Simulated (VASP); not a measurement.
Set up this calculation in VASP 6.6.1, as the native input.

```yaml
Task: single point
Functional: LDA
Potentials_or_basis: VASP PAW LDA potentials, release 64 (C)
Cutoff: 520 eV
k_mesh: 12 × 12 × 12
Occupations: gaussian, width 0.05 eV
Spin: no spin polarisation
Dipole_correction: no
Further_INCAR_settings: ALGO = Normal; EDIFF = 1e-06; NBANDS = 31
```

The structure of C lies in POSCAR:

```
C
1.0
    1.2456453758      0.7191736930     10.2538776052
   -1.2456453758      0.7191736930     10.2538776052
    0.0000000000     -1.4383473861     10.2538776052
C
10
Direct
    0.0254237057      0.0254237057      0.0254237057
    0.9757866007      0.9757866007      0.9757866007
    0.1047946865      0.1047946865      0.1047946865
    0.8874033869      0.8874033869      0.8874033869
    0.1594240518      0.1594240518      0.1594240518
    0.8426927254      0.8426927254      0.8426927254
    0.3736477763      0.3736477763      0.3736477763
    0.6239186225      0.6239186225      0.6239186225
    0.4287760910      0.4287760910      0.4287760910
    0.5781323532      0.5781323532      0.5781323532
```

This cell differs from its parent crystal: atoms displaced along a vibrational mode.

These files were run (other wordings do the same):

INCAR

```
SYSTEM = C
  PREC = Accurate
  ENCUT = 520
  EDIFF = 1E-6
  ISMEAR = 0
  SIGMA = 0.05
  LREAL = .FALSE.
  LASPH = .TRUE.
  NELM = 100
  ALGO = Normal
  ISIF = 2
  LWAVE = .FALSE.
  LCHARG = .FALSE.
  NBANDS = 31
```

KPOINTS

```
Automatic mesh
0
G
  12 12 12
  0 0 0
```

Potentials or basis: VASP PAW LDA potentials, release 64 (C).

The run is started by

```console
$ cat potpaw_LDA.64/C/POTCAR > POTCAR
$ mpirun -np 1 vasp_std > vasp.out
```

Results of the run:

```json
{"Pressure": "9.1 GPa", "Largest force": "10.862 eV/Å", "Band gap on the k mesh": "3.06 eV (least direct gap 3.86 eV)"}
```

Caveat: the cell differs from its parent crystal (atoms displaced along a vibrational mode); the stress differs along the axes, from 6 to 16 GPa; forces of over 1 eV/Å act on the atoms, so gaps and moduli don't describe the material at rest.

Wall time 40 min on 1 thread of Intel(R) Xeon(R) 6975P-C (Granite Rapids) (shared host), peak memory 0.74 GiB.
